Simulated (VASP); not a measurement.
Write the native input for VASP 6.6.1 that does the following.

```
Task                   : relaxation of cell and atoms
Functional             : PBE
Potentials or basis    : VASP PAW PBE potentials, release 64 (Li_sv, Se)
Cutoff                 : 600 eV
k mesh                 : 8 × 8 × 8
Occupations            : gaussian, width 0.1 eV
Spin                   : no spin polarisation
Dipole correction      : no
Further INCAR settings : ALGO = Normal; EDIFF = 1e-06; IBRION = 2; EDIFFG = -0.01; NSW = 100; ISIF = 3
```

The structure of LiSe6 lies in POSCAR:

```
LiSe6
1.0
   -3.6683713564      3.6683713564      3.6683713564
    3.6683713564     -3.6683713564      3.6683713564
    3.6683713564      3.6683713564     -3.6683713564
Li Se
1 6
Direct
    0.0000000000      0.0000000000      0.0000000000
    0.0000000000      0.6519914861      0.6519914861
    0.0000000000      0.3480085139      0.3480085139
    0.6519914861      0.0000000000      0.6519914861
    0.3480085139      0.0000000000      0.3480085139
    0.6519914861      0.6519914861      0.0000000000
    0.3480085139      0.3480085139      0.0000000000
```

The cell was generated, and may not be a known phase.

One way to write it, as run:

INCAR

```
PREC     = Accurate       # precision mode
ENCUT    = 600            # plane-wave cutoff, eV
EDIFF    = 1E-6           # SCF threshold, eV
ISMEAR   = 0              # smearing method
SIGMA    = 0.1            # smearing width, eV
LREAL    = F              # projectors in reciprocal space
LASPH    = T              # aspherical terms in the spheres
NELM     = 100            # most SCF steps
ALGO     = Normal         # electronic algorithm
ISIF     = 3              # what is computed and relaxed
LWAVE    = F              # write WAVECAR
LCHARG   = F              # write CHGCAR
GGA      = PE             # functional
IBRION   = 2              # ionic algorithm
NSW      = 100            # ionic steps
EDIFFG   = -0.01          # ionic threshold
```

KPOINTS

```
regular mesh
0
Gamma
  8 8 8
```

Potentials or basis: VASP PAW PBE potentials, release 64 (Li_sv, Se).

The run is started by

```sh
$ cat potpaw_PBE.64/Li_sv/POTCAR potpaw_PBE.64/Se/POTCAR > POTCAR
$ mpirun -np 1 vasp_std > vasp.out
```

Results of the run:

```yaml
Pressure_after_relaxing: 0.1 GPa
Largest_force_after_relaxing: 0.006 eV/Å
Band_gap_on_the_k_mesh: zero (an odd number of electrons rules out a gap without spin polarisation)
```

Caveat: the cutoff is under 1.25 times the usual one of these potentials, so pressure, stress and relaxed cells hold a basis-set (Pulay) error; the relaxation stopped at its first step, so nothing moved; the highest band is partly filled, so the run has too few bands; an odd number of electrons without spin polarisation forces a metal; a magnetic or distorted state may lie lower.

It took 3.2 min on 1 thread of Intel Xeon 8481C (shared host), peak memory 0.46 GiB.
